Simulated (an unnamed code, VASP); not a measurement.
K3Rh: VASP beside the unnamed code

```xyz
8
Lattice="7.8615 0.0000 0.0000 -3.9307 6.8082 0.0000 0.0000 0.0000 5.6187" Properties=species:S:1:pos:R:3 pbc="T T T"
K     3.9307    4.2565    1.4047
K    -1.7208    5.5324    4.2141
K     2.2099    1.2759    1.4047
K     0.0000    2.5518    4.2141
K     5.6516    1.2759    1.4047
K     1.7208    5.5324    4.2141
Rh    0.0000    4.5388    1.4047
Rh    3.9307    2.2694    4.2141
```

Alike in both runs: functional PBE; k mesh 3 × 3 × 4; occupations gaussian, width 0.1 eV; no spin polarisation.

The unnamed code relaxed the structure, and its values are those at the end. VASP's run is a single point on that final structure, the one shown.

```csv
,VASP,unnamed code
version,VASP 6.6.1,unnamed code
potentials or method,"VASP PAW PBE potentials, release 64 (K_sv, Rh_pv)","scalar-relativistic, plane waves, PAW"
plane-wave cutoff (eV),520,420
valence electrons in the cell,84,88
```

```tsv
	VASP	unnamed code	unnamed code less VASP
gap on the k mesh at the Fermi level (eV)	none	none	-
pressure (GPa)	0.0	0.0	+0.01
```

A gap of «none» marks a metal or a gap that the smearing closes. VASP's potentials hold 84 valence electrons a cell and the unnamed code's 88, so a difference there can come from the potentials and not from the codes.

Time and hardware:

- unnamed code: 56 s of wall time on 1 thread of an Intel Xeon Platinum 8488C (Sapphire Rapids), started by `dft run input.yaml --threads 1 --pin off --max-ram 2560MiB --backend cpu --events-out ev --progress --plain --runs-dir out`.

Each time is that of a single run on a host shared with other jobs, which can slow it. The unnamed code's time covers its whole relaxation, of 7 steps. The unnamed code was a development build.
